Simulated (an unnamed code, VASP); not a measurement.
## Two plane-wave programs on Ce2VO4

POSCAR

```
Ce2VO4
1.0
    0.0000000000      3.8437309900      0.0000000000
    3.8437309900      0.0000000000      0.0000000000
    1.9218649900      1.9218649900     -6.1346546900
Ce O V
2 4 1
Direct
    0.3560000000      0.3560000000      0.2880000000
    0.6440000000      0.6440000000      0.7120000000
    0.5000000000      0.0000000000      0.0000000000
    0.0000000000      0.5000000000      0.0000000000
    0.1660000000      0.1660000000      0.6680000000
    0.8340000000      0.8340000000      0.3320000000
    0.0000000000      0.0000000000      0.0000000000
```

INCAR.step1

```
SYSTEM = Ce2VO4
PREC = Accurate
ENCUT = 800
ISMEAR = -4
SIGMA = 0.1
LREAL = .False.
LASPH = .True.
NELM = 200
NBANDS = 40
GGA = PE
ALGO = Normal
EDIFF = 1E-5
LWAVE = .True.
LCHARG = .False.
GGA_COMPAT = .False.
LMAXMIX = 6
```

File INCAR.step2:

```
SYSTEM = Ce2VO4
PREC = Accurate
ENCUT = 800
EDIFF = 1E-6
ISMEAR = -4
SIGMA = 0.1
LREAL = .False.
LASPH = .True.
NELM = 200
ALGO = Normal
ISIF = 2
LWAVE = .False.
LCHARG = .False.
METAGGA = R2SCAN
LMIXTAU = .True.
NBANDS = 40
ISTART = 1
GGA_COMPAT = .False.
LMAXMIX = 6
```

The input KPOINTS:

```
Automatic mesh
0
Gamma
  5 5 5
  0 0 0
```

Input for the unnamed code:

```yaml
crystal:
  lattice:
    - [0.0, 3.84373099, 0.0]
    - [3.84373099, 0.0, 0.0]
    - [1.92186499, 1.92186499, -6.13465469]
  atoms:
    - { symbol: Ce, position: [0.356, 0.356, 0.288] }
    - { symbol: Ce, position: [0.644, 0.644, 0.712] }
    - { symbol: O, position: [0.5, 0.0, 0.0] }
    - { symbol: O, position: [0.0, 0.5, 0.0] }
    - { symbol: V, position: [0.0, 0.0, 0.0] }
    - { symbol: O, position: [0.166, 0.166, 0.668] }
    - { symbol: O, position: [0.834, 0.834, 0.332] }
  symmetry: { tolerance: 0.0003 }
kpoints:
  mp_grid: { grid: [5, 5, 5], shift: [0, 0, 0] }
magnetization:
  spin_polarized: false
scf:
  occupations: { method: tetrahedron_uncorrected }
hamiltonian:
  pseudopotentials: { kind: paw }
  xc: r2scan
basis:
  ecutwfc: 500
  ecutrho_ratio: 8
output:
  forces: true
  stress: true
  eigenvalues: true
```

Alike in both runs: task single point; functional r2SCAN; k mesh 5 × 5 × 5; no spin polarisation.

|  | VASP | unnamed code |
| --- | --- | --- |
| version | VASP 6.6.1 | unnamed code |
| potentials or method | VASP PAW PBE potentials, release 64 (Ce, O, V_sv) | PAW plane waves |
| plane-wave cutoff (eV) | 800 | 500 |
| occupations | tetrahedron | tetrahedron-uncorrected |
| valence electrons in the cell | 61 | 61 |

|  | VASP | unnamed code | unnamed code less VASP |
| --- | --- | --- | --- |
| gap on the k mesh at the Fermi level (eV) | none | none | - |
| pressure (GPa) | -3.3 | -3.6 | -0.21 |
| rms of the force components (eV/Å) | 0.236 | 0.230 | -0.0066 |

VASP's potentials were made for PBE, not for r2SCAN. A gap of «none» marks a metal or a gap that the smearing closes. The unnamed code's warnings: band table not solved further, structure snapped to symmetry.

Spin-orbit coupling is off throughout.

How long it took:

- unnamed code: 17 s of wall time on 1 thread of an Intel Xeon 6975P-C (Granite Rapids), started by `dft run input.yaml --threads 1 --pin off --max-ram 2560MiB --backend cpu --events-out ev --progress --plain --runs-dir out`.

Each time is that of a single run on a host shared with other jobs, which can slow it. A time includes anything else that the run computed. The unnamed code was a development build. These times show the scale of the cost.
